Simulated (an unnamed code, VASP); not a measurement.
One calculation of Mo, two programs

```
CELL_PARAMETERS angstrom
-1.55656 1.55656 1.55656
1.55656 -1.55656 1.55656
1.55656 1.55656 -1.55656
ATOMIC_POSITIONS crystal
Mo 0.00000 0.00000 0.00000
```

Alike in both runs: task single point; functional LDA; k mesh 14 × 14 × 14; no spin polarisation.

```csv
,VASP,unnamed code
version,VASP 6.6.1,unnamed code
potentials or method,"VASP PAW LDA potentials, release 64 (Mo_sv), cutoff 520 eV","plane waves (420 eV) with PAW, scalar-relativistic"
occupations,"methfessel-paxton of order 1, width 0.01 eV","cold, width 0.01 eV"
valence electrons in the cell,14,14
```

VASP gave:

```
pressure (GPa) : 1.3
```

Problem. Which values does the unnamed code return?

Solution. Pressure (GPa): 0.1.

LDA's correlation is that of Perdew and Zunger in VASP and of Perdew and Wang (1992) in the unnamed code.

Cost of the runs:

|  | VASP | unnamed code |
| --- | --- | --- |
| wall time | not given | 1.1 s |
| run on | 1 core | 2 threads |
| processor | Intel Xeon Platinum 8259CL (Skylake/Cascade Lake) | Arm Neoverse V1 |
| launch command | `mpirun -np 1 vasp_std > vasp.out` | `dft run input.yaml --threads 2 --pin off --max-ram 5120MiB --backend cpu --events-out ev --progress --plain --runs-dir out` |

Each time is that of a single run on a host shared with other jobs, which can slow it. A run may also have computed things that aren't shown. The unnamed code was a development build. These times show the scale of the cost.
